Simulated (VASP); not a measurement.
# Sn3As2 (R-3m) in VASP: single point with PBE

Aim: the single point of Sn3As2 with PBE.

All numbers are computed with VASP 6.6.1; they aren't measurements. Logs are shortened: lines on timing, memory, paths and dates and some standing lists are left out, and cuts for length are marked.

## (1) The cell of the first run

The structure is trigonal, space group R-3m (No. 166). The conventional cell has a = 6.258 Å, b = 6.258 Å, c = 13.406 Å, α = 90.00°, β = 90.00°, γ = 120.00°. Sn (site symmetry 2/m) has 4 As at 2.87 to 3.13 Å and 4 Sn at 3.13 Å within 3.8 Å. Within 3.8 Å of As (site symmetry -3m) lie 6 Sn at 2.87 Å. As (site symmetry -3m) has 6 Sn at 3.13 Å and 6 As at 4.25 Å within 4.3 Å.

The cell was generated, and may not be a known phase.

## (2) Single point, PBE

Input file INCAR:

```
  ALGO = Normal
  EDIFF = 1E-6
  ENCUT = 500
  GGA = PE
  GGA_COMPAT = F
  ISIF = 2
  ISMEAR = 0
  LASPH = T
  LCHARG = F
  LREAL = F
  LWAVE = F
  NBANDS = 34
  NELM = 120
  PREC = Accurate
  SIGMA = 0.2
```

Input file KPOINTS:

```
k-points
0
Gamma
  4 4 4
```

Input file POSCAR:

```
Sn3As2
1.0
    3.1292067682      1.8066483712      4.4687234111
   -3.1292067682      1.8066483712      4.4687234111
    0.0000000000     -3.6132967388      4.4687234126
Sn As
3 2
Direct
    0.0000000000      0.0000000000      0.5000000000
    0.5000000000      0.0000000000      0.0000000000
    0.0000000000      0.5000000000      0.0000000000
    0.0000000000      0.0000000000      0.0000000000
    0.5000000000      0.5000000000      0.5000000000
```

Potentials or basis: VASP PAW PBE potentials, release 64 (Sn_d, As).

Run with:

```
$ cat potpaw_PBE.64/Sn_d/POTCAR potpaw_PBE.64/As/POTCAR > POTCAR
$ mpirun -np 1 vasp_std > vasp.out
```

OUTCAR:

```text
EDIFF = 1E-6
   ENCUT = 500
   GGA = PE
   ISIF = 2
   ISMEAR = 0
   LASPH = T
   LREAL = F
   NELM = 120
   PREC = Accurate

 ion  position               nearest neighbor table
   1  0.000  0.000  0.500-   4 2.87   4 2.87   5 3.13   5 3.13   3 3.13   3 3.13   2 3.13   2 3.13

   2  0.500  0.000  0.000-   4 2.87   4 2.87   3 3.13   3 3.13   5 3.13   1 3.13   5 3.13   1 3.13

   3  0.000  0.500  0.000-   4 2.87   4 2.87   2 3.13   2 3.13   1 3.13   5 3.13   1 3.13   5 3.13

   4  0.000  0.000  0.000-   2 2.87   3 2.87   3 2.87   2 2.87   1 2.87   1 2.87
   5  0.500  0.500  0.500-   1 3.13   1 3.13   2 3.13   2 3.13   3 3.13   3 3.13

  LATTYP: Found a trigonal (rhomboedric) cell.
 ALAT       =     5.7467732042
 COS(alpha) =     0.4070058605

  Lattice vectors:

 A1 = (   3.1292067682,   1.8066483712,   4.4687234111)
 A2 = (  -3.1292067682,   1.8066483712,   4.4687234111)
 A3 = (   0.0000000000,  -3.6132967388,   4.4687234126)

Analysis of symmetry for initial positions (statically):
=====================================================================
 Subroutine PRICEL returns:
 Original cell was already a primitive cell.

 Routine SETGRP: Setting up the symmetry group for a
 trigonal (rhombohedral) supercell.

 Subroutine GETGRP returns: Found 12 space group operations
 (whereof 12 operations were pure point group operations)
 out of a pool of 12 trial point group operations.

The static configuration has the point symmetry D_3d.

Analysis of symmetry for dynamics (positions and initial velocities):
=====================================================================
 Subroutine PRICEL returns:
 Original cell was already a primitive cell.

 Routine SETGRP: Setting up the symmetry group for a
 trigonal (rhombohedral) supercell.

 Subroutine GETGRP returns: Found 12 space group operations
 (whereof 12 operations were pure point group operations)
 out of a pool of 12 trial point group operations.

The dynamic configuration has the point symmetry D_3d.

 Subroutine INISYM returns: Found 12 space group operations
 (whereof 12 operations are pure point group operations),
 and found     1 'primitive' translations

----------------------------------------------------------------------------------------

                                     Primitive cell

  volume of cell :     151.5803

  direct lattice vectors                    reciprocal lattice vectors
     3.129206768  1.806648371  4.468723411     0.159784903  0.092251857  0.074592518
    -3.129206768  1.806648371  4.468723411    -0.159784903  0.092251857  0.074592518
     0.000000000 -3.613296739  4.468723413     0.000000000 -0.184503714  0.074592518

  length of vectors
     5.746773204  5.746773204  5.746773204     0.199011719  0.199011719  0.199011719

  position of ions in fractional coordinates (direct lattice)
     0.000000000  0.000000000  0.500000000
     0.500000000  0.000000000  0.000000000
     0.000000000  0.500000000  0.000000000
     0.000000000  0.000000000  0.000000000
     0.500000000  0.500000000  0.500000000

  ion indices of the primitive-cell ions
   primitive index   ion index
                 1           1
                 2           2
                 3           3
                 4           4
                 5           5

----------------------------------------------------------------------------------------

 KPOINTS: k-points

Automatic generation of k-mesh.
 Grid dimensions read from file:
 generate k-points for:    4    4    4

 Generating k-lattice:

  Cartesian coordinates                     Fractional coordinates (reciprocal lattice)
     0.039946226  0.023062964  0.018648130     0.250000000  0.000000000  0.000000000
    -0.039946226  0.023062964  0.018648130     0.000000000  0.250000000  0.000000000
     0.000000000 -0.046125928  0.018648130     0.000000000  0.000000000  0.250000000

  Length of vectors
     0.049752930  0.049752930  0.049752930

  Shift w.r.t. Gamma in fractional coordinates (k-lattice)
     0.000000000  0.000000000  0.000000000

 Subroutine IBZKPT returns following result:
 ===========================================

 Found     13 irreducible k-points:

 Following reciprocal coordinates:
            Coordinates               Weight
  0.000000  0.000000  0.000000      1.000000
  0.250000  0.000000  0.000000      6.000000
  0.500000  0.000000  0.000000      3.000000
  0.250000  0.250000  0.000000      6.000000
  0.500000  0.250000 -0.000000     12.000000
 -0.250000  0.250000  0.000000      6.000000
  0.500000  0.500000  0.000000      3.000000
  0.250000  0.250000  0.250000      2.000000
  0.500000  0.250000  0.250000      6.000000
 -0.250000  0.250000  0.250000      6.000000
  0.500000  0.500000  0.250000      6.000000
 -0.250000  0.500000  0.250000      6.000000
  0.500000  0.500000  0.500000      1.000000
   k-points           NKPTS =     13   k-points in BZ     NKDIM =     13   number of bands    NBANDS=     34
   number of dos      NEDOS =    301   number of ions     NIONS =      5
   total plane-waves  NPLWV =  74088
   dimension x,y,z NGX =    42 NGY =   42 NGZ =   42
   dimension x,y,z NGXF=    84 NGYF=   84 NGZF=   84
   ions per type =               3   2
   NGX,Y,Z   is equivalent  to a cutoff of  12.15, 12.15, 12.15 a.u.
   NGXF,Y,Z  is equivalent  to a cutoff of  24.30, 24.30, 24.30 a.u.
 SYSTEM =  unknown system
   PREC   = accura    normal or accurate (medium, high low for compatibility)
   ISTART =      0    job   : 0-new  1-cont  2-samecut
   ICHARG =      2    charge: 1-file 2-atom 10-const
   ISPIN  =      1    spin polarized calculation?
   LNONCOLLINEAR =      F non collinear calculations
   LSORBIT =      F    spin-orbit coupling
   LASPH  =      T    aspherical Exc in radial PAW
   ENCUT  =  500.0 eV  36.75 Ry    6.06 a.u.  10.48 10.48 10.48*2*pi/ulx,y,z
   NELM   =    120;   NELMIN=  2; NELMDL= -5     # of ELM steps
   EDIFF  = 0.1E-05   stopping-criterion for ELM
   LREAL  =      F    real-space projection
   EDIFFG = 0.1E-04   stopping-criterion for IOM
   NSW    =      0    number of steps for IOM
   IBRION =     -1    ionic relax: 0-MD 1-quasi-New 2-CG
   NFREE  =      0    steps in history (QN), initial steepest desc. (CG)
   ISIF   =      2    stress and relaxation
   ISYM   =      2    0-nonsym 1-usesym 2-fastsym
   POTIM  = 0.5000    time-step for ionic-motion
   TEBEG  =    0.0;   TEEND  =   0.0 temperature during run
   PSTRESS=    0.0 pullay stress
   NELECT =      52.0000    total number of electrons
   NUPDOWN=      -1.0000    fix difference up-down
   EMIN   =  10.00;   EMAX   =-10.00  energy-range for DOS
   EFERMI =   0.00;   METHOD = LEGACY
   ISMEAR =     0;   SIGMA  =   0.20  broadening in eV -4-tet -1-fermi 0-gaus
   EFERMI_NEDOS =   21; number of points for ismear=-14 and -15
   IALGO  =     38    algorithm
   IMIX   =      4    mixing-type and parameters
     AMIX     =   0.40;   BMIX     =  1.00
     AMIX_MAG =   1.60;   BMIX_MAG =  1.00
  volume/ion in A,a.u.               =      30.32       204.58
  Fermi-wavevector in a.u.,A,eV,Ry     =   1.146028  2.165678 17.869609  1.313379
  Thomas-Fermi vector in A             =   2.282714
   LORBIT       =      0    0 simple, 1 ext, 2 COOP (PROOUT), +10 PAW based schemes
   GGA     = PE    functional components
   LHFCALC =     F    Hartree Fock is set to
   AEXX    =    0.0000 exact exchange contribution
   IVDW    =     0    specifies the selected vdW correction
   LEPSILON=     F    determine dielectric tensor
   LRPA    =     F    only Hartree local field effects (RPA)
 non-spin polarized calculation
 Gauss-broadening in eV      SIGMA  =   0.20
  energy-cutoff  :      500.00
  volume of cell :      151.58
 maximum number of plane-waves:      3889
 NGX is ok and might be reduce to    42

 number of electron      52.0000021 magnetization

 Free energy of the ion-electron system (eV)
  ---------------------------------------------------
  ext. energy  EPLUGINS =         0.00000000
  ---------------------------------------------------
  free energy    TOTEN  =       -19.07454429 eV

  energy without entropy =      -18.98002561  energy(sigma->0) =      -19.02728495

 E-fermi :   4.8185     XC(G=0):  -9.0967

 val. band max:        4.8145507534   @ k =   0.5000   0.2500  -0.0000
 cond. band min:       4.8813146906   @ k =  -0.2500   0.2500   0.2500
 fundamental gap:      0.0667639372
 Fermi energy:         4.8184996180

 k-point     1 :       0.0000    0.0000    0.0000
  band No.  band energies     occupation
      1     -16.9552      2.00000
      2     -16.9119      2.00000
      3     -16.9119      2.00000
      4     -16.8758      2.00000
      5     -16.8020      2.00000
      6     -16.7836      2.00000
[... 26 lines left out ...]
     33      10.1614      0.00000
     34      11.1980      0.00000

 k-point     2 :       0.2500    0.0000    0.0000
  band No.  band energies     occupation
      1     -16.9288      2.00000
      2     -16.8946      2.00000
      3     -16.8687      2.00000
      4     -16.8578      2.00000
      5     -16.7922      2.00000
      6     -16.7828      2.00000
[... 26 lines left out ...]
     33       9.5539      0.00000
     34      10.0065      0.00000

 k-point     3 :       0.5000    0.0000    0.0000
  band No.  band energies     occupation
      1     -16.9174      2.00000
      2     -16.8401      2.00000
      3     -16.8168      2.00000
      4     -16.7830      2.00000
      5     -16.7751      2.00000
      6     -16.7744      2.00000
[... 26 lines left out ...]
     33       9.7783      0.00000
     34      10.1495      0.00000

 k-point     4 :       0.2500    0.2500    0.0000
  band No.  band energies     occupation
      1     -16.9286      2.00000
      2     -16.8943      2.00000
      3     -16.8687      2.00000
      4     -16.8550      2.00000
      5     -16.7920      2.00000
      6     -16.7830      2.00000
[... 26 lines left out ...]
     33       9.5691      0.00000
     34       9.8358      0.00000

 k-point     5 :       0.5000    0.2500   -0.0000
  band No.  band energies     occupation
      1     -16.8813      2.00000
      2     -16.8789      2.00000
      3     -16.8289      2.00000
      4     -16.7937      2.00000
      5     -16.7915      2.00000
      6     -16.7753      2.00000
[... 26 lines left out ...]
     33       8.8450      0.00000
     34       9.8309      0.00000

 k-point     6 :      -0.2500    0.2500    0.0000
  band No.  band energies     occupation
      1     -16.8814      2.00000
      2     -16.8791      2.00000
      3     -16.8343      2.00000
      4     -16.7937      2.00000
      5     -16.7891      2.00000
      6     -16.7742      2.00000
[... 26 lines left out ...]
     33       9.1767      0.00000
     34       9.5080      0.00000

 k-point     7 :       0.5000    0.5000    0.0000
  band No.  band energies     occupation
      1     -16.9170      2.00000
      2     -16.8328      2.00000
      3     -16.8160      2.00000
      4     -16.7859      2.00000
      5     -16.7751      2.00000
      6     -16.7742      2.00000
[... 26 lines left out ...]
     33      10.0025      0.00000
     34      11.1251      0.00000

 k-point     8 :       0.2500    0.2500    0.2500
  band No.  band energies     occupation
      1     -16.9548      2.00000
      2     -16.9117      2.00000
      3     -16.9117      2.00000
      4     -16.8679      2.00000
      5     -16.8011      2.00000
      6     -16.7845      2.00000
[... 26 lines left out ...]
     33       9.8394      0.00000
     34      10.1791      0.00000

 k-point     9 :       0.5000    0.2500    0.2500
  band No.  band energies     occupation
      1     -16.9284      2.00000
      2     -16.8942      2.00000
      3     -16.8684      2.00000
      4     -16.8484      2.00000
      5     -16.7909      2.00000
      6     -16.7849      2.00000
[... 26 lines left out ...]
     33       9.4904      0.00000
     34      10.4222      0.00000

 k-point    10 :      -0.2500    0.2500    0.2500
  band No.  band energies     occupation
      1     -16.9172      2.00000
      2     -16.8366      2.00000
      3     -16.8167      2.00000
      4     -16.7843      2.00000
      5     -16.7753      2.00000
      6     -16.7743      2.00000
[... 26 lines left out ...]
     33       9.1591      0.00000
     34       9.9158      0.00000

 k-point    11 :       0.5000    0.5000    0.2500
  band No.  band energies     occupation
      1     -16.9282      2.00000
      2     -16.8939      2.00000
      3     -16.8684      2.00000
      4     -16.8455      2.00000
      5     -16.7906      2.00000
      6     -16.7851      2.00000
[... 26 lines left out ...]
     33       9.6243      0.00000
     34      10.2725      0.00000

 k-point    12 :      -0.2500    0.5000    0.2500
  band No.  band energies     occupation
      1     -16.8812      2.00000
      2     -16.8786      2.00000
      3     -16.8232      2.00000
      4     -16.7949      2.00000
      5     -16.7935      2.00000
      6     -16.7762      2.00000
[... 26 lines left out ...]
     33       8.9222      0.00000
     34       9.4989      0.00000

 k-point    13 :       0.5000    0.5000    0.5000
  band No.  band energies     occupation
      1     -16.9544      2.00000
      2     -16.9115      2.00000
      3     -16.9115      2.00000
      4     -16.8603      2.00000
      5     -16.7999      2.00000
      6     -16.7856      2.00000
[... 26 lines left out ...]
     33      10.4926      0.00000
     34      11.5053      0.00000

------------------------ aborting loop because EDIFF is reached ----------------------------------------

  FORCE on cell =-STRESS in cart. coord.  units (eV):
  Direction    XX          YY          ZZ          XY          YZ          ZX
  --------------------------------------------------------------------------------------
  -------------------------------------------------------------------------------------
  Total        0.4128421      0.4128421     -0.1345639      0.0000000     -0.0000000      0.0000000
  in kB        4.3636707      4.3636707     -1.4223177      0.0000000     -0.0000000      0.0000000
  external PRESSURE =       2.4350079 kB  Pullay stress =       0.0000000 kB

 VOLUME and BASIS-vectors are now :
 -----------------------------------------------------------------------------
  energy-cutoff  :      500.00
  volume of cell :      151.58
      direct lattice vectors                 reciprocal lattice vectors
     3.129206768  1.806648371  4.468723411     0.159784903  0.092251857  0.074592518
    -3.129206768  1.806648371  4.468723411    -0.159784903  0.092251857  0.074592518
     0.000000000 -3.613296739  4.468723413     0.000000000 -0.184503714  0.074592518

 POSITION                                       TOTAL-FORCE (eV/Angst)
 -----------------------------------------------------------------------------------
      0.00000     -1.80665      2.23436         0.000000     -0.000000      0.000000
      1.56460      0.90332      2.23436        -0.000000     -0.000000      0.000000
     -1.56460      0.90332      2.23436        -0.000000     -0.000000     -0.000000
      0.00000      0.00000      0.00000        -0.000000     -0.000000      0.000000
      0.00000      0.00000      6.70309        -0.000000      0.000000      0.000000
 -----------------------------------------------------------------------------------
    total drift:                               -0.000000      0.000000     -0.000000

  FREE ENERGIE OF THE ION-ELECTRON SYSTEM (eV)
  ---------------------------------------------------
  free  energy   TOTEN  =       -19.0745442934 eV

  energy  without entropy=      -18.9800256144  energy(sigma->0) =      -19.02728495
```

It took 61 s on 1 thread of Intel Xeon 8481C, shared host; peak memory 0.27 GiB.

What came out:

```yaml
Free_energy: -19.0745 eV
Pressure: 0.2 GPa
Band_gap_on_the_k_mesh: zero (bands 26 and 27 overlap by 0.80 eV)
```

Stress tensor (GPa, compression positive):
```
 0.44  0.00  0.00
 0.00  0.44  0.00
 0.00  0.00 -0.14
```

Caveat: spin-orbit coupling is left out, which moves the levels of the heavy elements.

The gap in the log of VASP goes by the Fermi energy; the results here count the filled bands.